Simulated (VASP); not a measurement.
The system is Cs3SbF6.

```
CELL_PARAMETERS angstrom
0.00000 4.96556 4.96556
4.96556 0.00000 4.96556
4.96556 4.96556 0.00000
ATOMIC_POSITIONS crystal
Cs 0.74711 0.75289 0.75289
Cs 0.24711 0.25289 0.25289
Cs 0.49793 0.50207 0.50207
Sb 0.00084 0.99916 0.99916
F 0.77394 0.22606 0.22606
F 0.23572 0.20552 0.76428
F 0.21518 0.78482 0.78482
F 0.23572 0.76428 0.20552
F 0.79448 0.20552 0.76428
F 0.79448 0.76428 0.20552
```

* Program: VASP 6.6.1
* Task: relaxation of cell and atoms
* Functional: PBEsol
* Potentials or basis: VASP PAW PBE potentials, release 64 (Cs_sv, Sb, F)
* Cutoff: 600 eV
* k mesh: 4 × 4 × 4
* Occupations: gaussian, width 0.05 eV
* Spin: no spin polarisation

At the start: pressure -0.5 GPa; volume 24.49 Å³/atom.

Task: How do energy, volume and symmetry change on relaxing?

Result: Over 34 steps the energy falls by 15.4 meV/atom and the volume is 24.32 Å³/atom (-0.7 %); space group I4mm (No. 107, to 0.1 Å) before and after.

The path:
```csv
step,energy change (eV),largest force (eV/Å),pressure (GPa),volume (Å³)
1,0.0000,0.1534,-0.47,244.87
2,-0.0081,0.0925,0.05,242.34
3,-0.0081,0.0921,0.09,242.18
4,-0.0111,0.0957,0.07,242.09
5,-0.0162,0.1905,0.02,241.84
6,-0.0168,0.2677,0.01,241.72
7,-0.0184,0.2730,0.00,241.68
8,-0.0231,0.2861,0.00,241.58
9,-0.0328,0.3140,-0.01,241.38
10,-0.0529,0.3645,-0.02,240.97
11,-0.0909,0.4546,-0.02,240.14
12,-0.1058,0.5733,0.19,238.44
13,-0.1150,0.5256,0.04,239.29
14,-0.1336,0.2292,0.28,239.23
15,-0.1366,0.2771,0.44,239.19
16,-0.1454,0.1264,0.04,241.88
17,-0.1456,0.1189,-0.03,242.37
18,-0.1486,0.0963,0.04,242.68
19,-0.1495,0.1044,0.13,242.99
20,-0.1511,0.0637,-0.07,244.33
21,-0.1511,0.0674,-0.07,244.37
22,-0.1522,0.0428,-0.06,244.35
23,-0.1525,0.0855,-0.03,244.33
24,-0.1530,0.0271,-0.06,244.02
25,-0.1530,0.0291,-0.06,244.01
26,-0.1533,0.0333,0.05,243.29
27,-0.1533,0.0328,0.05,243.32
28,-0.1536,0.0290,0.00,243.32
29,-0.1536,0.0444,-0.01,243.32
30,-0.1538,0.0119,0.01,243.22
31,-0.1538,0.0125,0.00,243.20
32,-0.1538,0.0145,0.01,243.16
33,-0.1538,0.0130,0.00,243.19
34,-0.1539,0.0062,-0.01,243.18
```

Final structure:
```
Cs Sb F
1.0
     0.00000    4.86836    4.86836
     5.13012    0.00000    4.86836
     5.13012    4.86836    0.00000
Cs Sb F
3 1 6
Direct
  0.71668 0.78332 0.78332
  0.21668 0.28332 0.28332
  0.48484 0.51516 0.51516
  0.00212 0.99788 0.99788
  0.76033 0.23967 0.23967
  0.25697 0.17792 0.74303
  0.20378 0.79622 0.79622
  0.25697 0.74303 0.17792
  0.82208 0.17792 0.74303
  0.82208 0.74303 0.17792
```

Caveat: the PAW data sets were made with another functional, which shifts forces and pressure a little.

The PBEsol cell relaxation behind this (10 atoms in its input) took 32 min of wall time on one MPI rank of Intel Xeon 6975P-C (Granite Rapids). Launch command: `mpirun -np 1 vasp_std > vasp.out`. The host was shared with other jobs, which can slow a run.
